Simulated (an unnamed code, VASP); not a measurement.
# One calculation of Si16O, two programs

```
CELL_PARAMETERS angstrom
0.00000 5.43000 5.43000
5.43000 0.00000 5.43000
5.43000 5.43000 0.00000
ATOMIC_POSITIONS crystal
Si 0.95676 0.04675 0.00868
Si 0.12370 0.12868 0.12527
Si 0.99701 0.98421 0.50128
Si 0.13018 0.07339 0.65252
Si 0.99948 0.49811 0.00108
Si 0.11700 0.57751 0.16924
Si 0.00483 0.44499 0.54038
Si 0.12695 0.60866 0.62764
Si 0.49722 0.01596 0.99815
Si 0.58569 0.17824 0.12042
Si 0.50168 0.99977 0.49542
Si 0.62287 0.12492 0.62400
Si 0.47339 0.54966 0.99532
Si 0.62344 0.64044 0.12821
Si 0.50106 0.49944 0.50234
Si 0.62988 0.62392 0.62385
O 0.93687 0.81212 0.19145
```

Alike in both runs: functional PBE; dispersion D3(BJ); k mesh 2 × 2 × 2; occupations fermi-dirac, width 0.02 eV; collinear spin.

The unnamed code relaxed the structure, and its values are those at the end. VASP's run is a single point on that final structure, the one shown.

|  | VASP | unnamed code |
| --- | --- | --- |
| version | VASP 6.6.1 | unnamed code |
| potentials or method | VASP PAW PBE potentials, release 64 (Si, O) | scalar-relativistic, plane waves, PAW |
| plane-wave cutoff (eV) | 520 | 420 |
| valence electrons in the cell | 70 | 70 |

|  | VASP | unnamed code | unnamed code less VASP |
| --- | --- | --- | --- |
| rms of the force components (eV/Å) | 0.012 | 0.006 | -0.0066 |
| net moment per atom (μB) | 0.00 | 0.00 | 0.000 |

The unnamed code's warnings: filled band counts differ across k points, seeded moment not kept.

The k mesh is coarse, so the values compare programs but aren't converged.

Cost of the runs:

- unnamed code: 76 s of wall time on 2 threads of an Arm Neoverse V2, started by `dft run input.yaml --threads 2 --pin off --max-ram 5120MiB --backend cpu --events-out ev --progress --plain --runs-dir out`.

Each run was timed once on a shared host, so it is rough. The unnamed code's time covers its whole relaxation, of 11 steps. The unnamed code was a development build.
